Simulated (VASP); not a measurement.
# Bi2Te3 (R-3m) in VASP: notebook, part 2 of 2

VASP 6.6.1. The steps go on from the part before.

## Step 4: Single point, PBE

This run uses another cell than the first one, of 31.84 Å³/atom.

The input, INCAR:

```
SYSTEM = Bi2Te3
ALGO     = Normal         ! electronic algorithm
EDIFF    = 1E-6           ! SCF threshold, eV
ENCUT    = 520            ! plane-wave cutoff, eV
GGA      = PE             ! functional
ISIF     = 2              ! what is computed and relaxed
ISMEAR   = -1             ! smearing method
LASPH    = .True.         ! aspherical terms in the spheres
LCHARG   = .True.         ! write CHGCAR
LELF     = .True.         ! ELF
LREAL    = .False.        ! projectors in reciprocal space
LVHAR    = .True.       
LWAVE    = .False.        ! write WAVECAR
NBANDS   = 32             ! bands
NELM     = 100            ! most SCF steps
PREC     = Accurate       ! precision mode
SIGMA    = 0.05           ! smearing width, eV
```

The input, KPOINTS:

```
k-points
0
Gamma
  7 7 7
  0 0 0
```

The input, POSCAR:

```
Bi2Te3
1.0
    2.1482323364      1.2402825177      9.9581458525
   -2.1482323364      1.2402825177      9.9581458525
    0.0000000000     -2.4805650355      9.9581458525
Bi Te
2 3
Direct
    0.6000000000      0.6000000000      0.6000000000
    0.4000000000      0.4000000000      0.4000000000
    0.7905000000      0.7905000000      0.7905000000
    0.2095000000      0.2095000000      0.2095000000
    0.0000000000      0.0000000000      0.0000000000
```

Potentials or basis: VASP PAW PBE potentials, release 64 (Bi_d, Te).

The run is started by

```
> cat potpaw_PBE.64/Bi_d/POTCAR potpaw_PBE.64/Te/POTCAR > POTCAR
> mpirun -np 1 vasp_std > vasp.out
```

OUTCAR:

```text
SYSTEM = Bi2Te3
   EDIFF = 1E-6
   ENCUT = 520
   GGA = PE
   ISIF = 2
   ISMEAR = -1
   LASPH = .True.
   LREAL = .False.
   NELM = 100
   PREC = Accurate

 ion  position               nearest neighbor table
   1  0.600  0.600  0.600-   4 3.01   4 3.01   4 3.01   5 3.18   5 3.18   5 3.18
   2  0.400  0.400  0.400-   3 3.01   3 3.01   3 3.01   5 3.18   5 3.18   5 3.18
   3  0.791  0.791  0.791-   2 3.01   2 3.01   2 3.01   4 3.56   4 3.56   4 3.56
   4  0.209  0.209  0.209-   1 3.01   1 3.01   1 3.01   3 3.56   3 3.56   3 3.56
[... 1046 lines left out ...]
  -------------------------------------------------------------------------------------
  Total        5.7480539      5.7480539      5.7980171      0.0000000     -0.0000000      0.0000000
  in kB       57.8495267     57.8495267     58.3523659      0.0000000     -0.0000000      0.0000000
  external PRESSURE =      58.0171397 kB  Pullay stress =       0.0000000 kB

 VOLUME and BASIS-vectors are now :
 -----------------------------------------------------------------------------
  energy-cutoff  :      520.00
  volume of cell :      159.20
      direct lattice vectors                 reciprocal lattice vectors
     2.148232336  1.240282518  9.958145852     0.232749499  0.134377986  0.033473434
    -2.148232336  1.240282518  9.958145852    -0.232749499  0.134377986  0.033473434
     0.000000000 -2.480565036  9.958145852     0.000000000 -0.268755972  0.033473434

 POSITION                                       TOTAL-FORCE (eV/Angst)
 -----------------------------------------------------------------------------------
      0.00000     -0.00000     17.92466         0.000000     -0.000000      0.141327
      0.00000     -0.00000     11.94978         0.000000      0.000000     -0.141327
      0.00000     -0.00000     23.61574         0.000000     -0.000000      0.391629
      0.00000     -0.00000      6.25869         0.000000      0.000000     -0.391629
      0.00000      0.00000      0.00000         0.000000     -0.000000     -0.000000
 -----------------------------------------------------------------------------------
    total drift:                               -0.000000     -0.000000     -0.000000

  FREE ENERGIE OF THE ION-ELECTRON SYSTEM (eV)
  ---------------------------------------------------
  free  energy   TOTEN  =       -18.0964668768 eV

  energy  without entropy=      -18.0962365689  energy(sigma->0) =      -18.09635172
```

OSZICAR:

```text
N       E                     dE             d eps       ncg     rms          rms(c)
DAV:   1     0.441831314154E+03    0.44183E+03   -0.21797E+04  2816   0.147E+03
DAV:   2     0.296280224426E+02   -0.41220E+03   -0.39532E+03  2912   0.388E+02
DAV:   3    -0.162961527093E+02   -0.45924E+02   -0.43828E+02  3656   0.139E+02
DAV:   4    -0.182311475257E+02   -0.19350E+01   -0.19253E+01  3272   0.301E+01
DAV:   5    -0.183222041729E+02   -0.91057E-01   -0.91047E-01  4128   0.661E+00    0.868E+00
DAV:   6    -0.180892942291E+02    0.23291E+00   -0.30119E-01  3808   0.428E+00    0.621E+00
DAV:   7    -0.180995414015E+02   -0.10247E-01   -0.23288E-01  3608   0.217E+00    0.879E-01
DAV:   8    -0.180965364778E+02    0.30049E-02   -0.33166E-02  3192   0.110E+00    0.621E-01
DAV:   9    -0.180961578840E+02    0.37859E-03   -0.39458E-03  3360   0.383E-01    0.413E-01
DAV:  10    -0.180964501686E+02   -0.29228E-03   -0.89395E-04  3072   0.153E-01    0.887E-02
DAV:  11    -0.180964588936E+02   -0.87251E-05   -0.72062E-05  3520   0.590E-02    0.359E-02
DAV:  12    -0.180964678251E+02   -0.89315E-05   -0.35481E-05  3128   0.252E-02    0.269E-02
DAV:  13    -0.180964668768E+02    0.94828E-06   -0.58003E-06  2704   0.149E-02
   1 F= -.18096467E+02 E0= -.18096352E+02  d E =-.230308E-03
```

stdout:

```text
POSCAR found type information on POSCAR BiTe
 POSCAR found :  2 types and       5 ions
 scaLAPACK will be used
 LDA part: xc-table for (Slater+PW92), standard interpolation
 POSCAR, INCAR and KPOINTS ok, starting setup
 FFT: planning ... GRIDC
 FFT: planning ... GRID_SOFT
 FFT: planning ... GRID
 WAVECAR not read
 entering main loop
```

It took 10 min on 1 thread of Intel Xeon 6975P-C (Granite Rapids), shared host; peak memory 0.98 GiB.

Results:

```yaml
Free_energy: -18.0965 eV
Pressure: 5.8 GPa
Largest_force: 0.392 eV/Å
Band_gap_on_the_k_mesh: 0.24 eV
```

Forces on the atoms (eV/Å):
```
Bi   0.000  0.000  0.141
Bi   0.000  0.000 -0.141
Te   0.000  0.000  0.392
Te   0.000  0.000 -0.392
Te   0.000  0.000  0.000
```

Caveat: the cell stands under pressure; spin-orbit coupling is left out, which moves the levels of the heavy elements. A k mesh can miss the band edges.

## Step 5: Single point, PBE

This run uses another cell than the first one, of 32.52 Å³/atom.

The input, INCAR:

```
  PREC = Accurate
  ENCUT = 520
  EDIFF = 1E-6
  ISMEAR = -1
  SIGMA = 0.05
  LREAL = F
  LASPH = T
  NELM = 80
  ALGO = Normal
  ISIF = 2
  LWAVE = F
  LCHARG = F
  GGA = PE
  NBANDS = 32
```

The input, KPOINTS:

```
regular mesh
0
Gamma
  7 7 7
```

Edit POSCAR of step 4 so:

```diff
@@ -2,5 +2,5 @@
 1.0
-    2.1482323364      1.2402825177      9.9581458525
-   -2.1482323364      1.2402825177      9.9581458525
-    0.0000000000     -2.4805650355      9.9581458525
+    2.1633612316      1.2490171894     10.0282759508
+   -2.1633612316      1.2490171894     10.0282759508
+    0.0000000000     -2.4980343789     10.0282759508
 Bi Te
```

The run is started by

```
> cat potpaw_PBE.64/Bi_d/POTCAR potpaw_PBE.64/Te/POTCAR > POTCAR
> mpirun -np 1 vasp_std > vasp.out
```

Wall time 9.9 min (1 thread of Intel Xeon 6975P-C (Granite Rapids), shared host); peak memory 0.99 GiB.

Results (log left out):

| Property | Result |
| --- | --- |
| Free energy | -18.2044 eV |
| Pressure | 4.4 GPa |
| Largest force | 0.241 eV/Å |
| Band gap on the k mesh | 0.25 eV |

Forces in eV/Å, atoms in the order of the input:
```
Bi   0.000  0.000  0.082
Bi   0.000  0.000 -0.082
Te   0.000  0.000  0.241
Te   0.000  0.000 -0.241
Te   0.000  0.000  0.000
```

Levels at points of the mesh, in eV from the valence-band top:
```
           k point  band 22  band 23  band 24  band 25  band 26  band 27
(0.00, 0.00, 0.00)    -0.98    -0.98     0.00     0.25     0.57     0.57
```

Caveat: the cell stands under pressure; spin-orbit coupling is left out, which moves the levels of the heavy elements.

## Step 6: Summary

```tsv
task	level	cell	cutoff (eV)	second try	gap on the mesh (eV)	pressure (GPa)	largest force (eV/Å)
relaxation of cell and atoms	PBE+D4	relaxed from a = 10.476 Å, angles 24.2°, 5 atoms	500	timeout	0.25	0.0	0.01
single point	r2SCAN	a = 10.335 Å, angles 24.2°, 5 atoms	520	-	0.48	3.8	0.01
single point	PBE	a = 10.262 Å, angles 24.2°, 5 atoms	520	-	0.24	5.8	0.39
single point	PBE	a = 10.335 Å, angles 24.2°, 5 atoms	520	-	0.25	4.4	0.24
```

Alike in all rows: potentials or basis VASP PAW PBE potentials, release 64 (Bi_d, Te); no spin polarisation; k mesh 7 × 7 × 7; smearing fermi-dirac 0.05 eV.

Caveats: spin-orbit coupling is left out, which moves the levels of the heavy elements; the cell stands under pressure (at least some runs); the PAW data sets were made with another functional, which shifts forces and pressure a little (at least some runs).

Total energies depend on the potentials used, so only differences within one code and one set of settings carry meaning.
